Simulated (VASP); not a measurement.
**Ag: single point with PBE**

The system is Ag.

```xyz
2
Lattice="-2.0105 1.6524 1.4755 1.6524 -2.0105 1.4755 3.8268 3.8268 -2.1313" Properties=species:S:1:pos:R:3 pbc="T T T"
Ag    1.9697    5.3258   -0.6559
Ag    0.6653    2.8034    0.4098
```

This isn't the form of Ag at room conditions, which is fcc.

```
Program                : VASP 6.6.1
Task                   : single point
Functional             : PBE
Potentials or basis    : VASP PAW PBE potentials, release 64 (Ag)
Cutoff                 : 500 eV
k mesh                 : 16 × 16 × 8
Occupations            : fermi-dirac, width 0.1 eV
Spin                   : no spin polarisation
Dipole correction      : no
Further INCAR settings : ALGO = Normal; EDIFF = 1e-06; NBANDS = 18
```

- Pressure: -5.5 GPa
- Largest force: 0.003 eV/Å
- Band gap on the k mesh: zero (bands 11 and 12 overlap by 6.67 eV)

Forces on the atoms (eV/Å):
```
Ag  -0.002  0.002  0.000
Ag   0.002 -0.002  0.000
```

Stress tensor (GPa, compression positive):
```
-5.56 -0.35 -0.04
-0.35 -5.56 -0.04
-0.04 -0.04 -5.25
```

Levels at points of the mesh, in eV from the Fermi level:
| k point | band 7 | band 8 | band 9 | band 10 | band 11 | band 12 | band 13 | band 14 | band 15 | band 16 |
| --- | --- | --- | --- | --- | --- | --- | --- | --- | --- | --- |
| (0.00, 0.00, 0.00) | -4.15 | -3.81 | -3.81 | -3.04 | -3.04 | -0.19 | 2.74 | 15.40 | 16.68 | 17.10 |
| (0.50, 0.00, 0.00) | -3.07 | -3.06 | -2.84 | -2.84 | 0.90 | 0.94 | 3.93 | 3.99 | 12.78 | 12.78 |
| (0.50, 0.50, 0.00) | -3.52 | -2.92 | -2.90 | -2.80 | 0.21 | 1.36 | 6.25 | 6.58 | 8.24 | 9.54 |
| (0.00, 0.00, 0.50) | -4.14 | -4.14 | -3.30 | -3.30 | -3.29 | -3.29 | 9.89 | 9.89 | 15.72 | 15.72 |
| (0.50, 0.00, 0.50) | -3.52 | -2.92 | -2.90 | -2.80 | 0.20 | 1.34 | 6.24 | 6.59 | 8.22 | 9.53 |
| (0.50, 0.50, 0.50) | -3.07 | -3.07 | -2.84 | -2.84 | 0.94 | 0.94 | 3.97 | 3.97 | 12.75 | 12.75 |

Wall time 3.7 min on 1 thread of Oxide Virtual Turin-like Processor (shared host), peak memory 0.37 GiB.

Caveat: the cell stands under tension.
